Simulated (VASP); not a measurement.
Crystal: SnSe.

```
Sn Se
1.0
     0.00000    3.01000    3.01000
     3.01000    0.00000    3.01000
     3.01000    3.01000    0.00000
Sn Se
1 1
Cartesian
  0.0000 0.0000 0.0000
  3.0100 3.0100 3.0100
```

Program: VASP 6.6.1. Alike in all runs: task single point; potentials or basis VASP PAW PBE potentials, release 64 (Sn_d, Se); no spin polarisation; cell as given; k mesh 4 × 4 × 4; cutoff (eV) 520; smearing fermi-dirac 0.05 eV.

Question: Order these runs on this cell by their band gap on the k mesh, lowest first.
A. level BHLYP; share of exact exchange 0.5
B. level PBE-based screened hybrid with 50 % exact exchange; share of exact exchange 0.5; screening parameter 0.2 1/Å
C. level PBE-based screened hybrid with 25 % exact exchange; share of exact exchange 0.25; screening parameter 0.15 1/Å

Answer: B (0.32 eV), C (0.52 eV), A (1.18 eV).

Caveats: all runs use coarse meshes; spin-orbit coupling is left out, which moves the levels of the heavy elements.

A k mesh can miss the band edges.

Cost: 3 timed runs behind this (inputs of 2 atoms) needed 4.8 to 6.6 min of wall time each, on one MPI rank of Intel Xeon 6975P-C (Granite Rapids) or Intel Xeon Platinum 8488C (Sapphire Rapids). Among them: BHLYP single point, 6.6 min. Launch command: `mpirun -np 1 vasp_std > vasp.out`. The hosts were shared with other jobs.
